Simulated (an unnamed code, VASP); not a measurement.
**One calculation of CuB3, two programs**

```xyz
8
Lattice="4.1290 0.0000 0.0000 -2.0645 3.5758 0.0000 0.0000 0.0000 5.3189" Properties=species:S:1:pos:R:3 pbc="T T T"
Cu    0.0000    0.0000    3.9892
Cu    0.0000    0.0000    1.3297
B     2.7527    0.0000    3.9892
B     0.6882    1.1919    3.9892
B    -1.3763    2.3839    3.9892
B     1.3763    0.0000    1.3297
B    -0.6882    1.1919    1.3297
B     1.3763    2.3839    1.3297
```

Alike in both runs: task relaxation of cell and atoms; functional PBE; k mesh 6 × 6 × 4; occupations gaussian, width 0.1 eV; no spin polarisation.

```csv
,VASP,unnamed code
version,VASP 6.6.1,unnamed code
potentials or method,"VASP PAW PBE potentials, release 64 (Cu, B), cutoff 600 eV","scalar-relativistic, plane waves, PAW"
valence electrons in the cell,40,56
```

```csv
,VASP,unnamed code,unnamed code less VASP
"gap on the k mesh at the Fermi level, each at its own relaxed structure (eV)",none,none,-
relaxed volume (Å³/atom),11.58,14.72,+3.140
relaxed cell length with the largest relative difference (Å),7.291,9.286,+1.9946
```

A gap of «none» marks a metal or a gap that the smearing closes. One of these differences is far larger than is usual between the two programs; its cause wasn't traced. VASP's potentials hold 40 valence electrons a cell and the unnamed code's 56, so a difference there can come from the potentials and not from the codes.

Noted on VASP's run: the volume moved by over 15 %.

Run times:

|  | VASP | unnamed code |
| --- | --- | --- |
| wall time | not given | 63 s |
| run on | 1 core | 1 thread |
| processor | Intel Xeon Platinum 8559C (Emerald Rapids) | Intel Xeon 6975P-C (Granite Rapids) |
| launch command | `mpirun -np 1 vasp_std > vasp.out` | `dft run input.yaml --threads 1 --pin off --max-ram 2560MiB --backend cpu --events-out ev --progress --plain --runs-dir out` |

Each time is that of a single run on a shared host, so it is rough. The unnamed code's time covers its whole relaxation, of 29 steps. The unnamed code was a development build. These times show the scale of the cost.
